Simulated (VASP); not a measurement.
# SrO: single point with HSE06

Crystal: SrO.

```
CELL_PARAMETERS angstrom
3.03677 0.00000 0.00000
0.00000 3.03677 0.00000
0.00000 0.00000 3.03677
ATOMIC_POSITIONS crystal
Sr 0.00000 0.00000 0.00000
O 0.50000 0.50000 0.50000
```

This cell differs from its parent crystal: strain -2.1%.

```yaml
Program: VASP 6.6.1
Task: single point
Functional: HSE06
Potentials_or_basis: VASP PAW PBE potentials, release 64 (Sr_sv, O)
Cutoff: 520 eV
k_mesh: 6 × 6 × 6
Occupations: gaussian, width 0.01 eV
Spin: no spin polarisation
```

```
Pressure               : 8.1 GPa
Band gap on the k mesh : 4.27 eV (least direct gap 4.30 eV)
```

Levels at points of the mesh, in eV from the valence-band top:
```csv
k point,band 4,band 5,band 6,band 7,band 8,band 9,band 10,band 11,band 12,band 13
"(0.00, 0.00, 0.00)",-15.47,-15.47,-0.03,-0.03,-0.03,4.27,4.27,7.09,13.04,13.04
"(0.50, 0.00, 0.00)",-15.19,-14.67,-3.30,-0.76,-0.76,5.63,9.75,11.77,11.77,13.22
"(0.50, 0.50, 0.00)",-16.98,-14.99,-1.31,-1.31,0.00,6.01,6.40,9.60,9.60,15.92
"(0.50, 0.50, 0.50)",-16.79,-16.52,-3.43,-3.43,-3.43,10.73,10.73,10.73,16.27,16.27
```

Run time: 18 min on 1 thread of Intel(R) Xeon(R) Platinum 8488C (Sapphire Rapids), on a shared host, peak memory 0.26 GiB.

Caveat: the cell differs from its parent crystal (strain -2.1%); the cell stands under pressure; the structure was generated, so it needn't be the stable form of SrO; the PAW data sets were made with another functional, which shifts forces and pressure a little. A k mesh can miss the band edges.
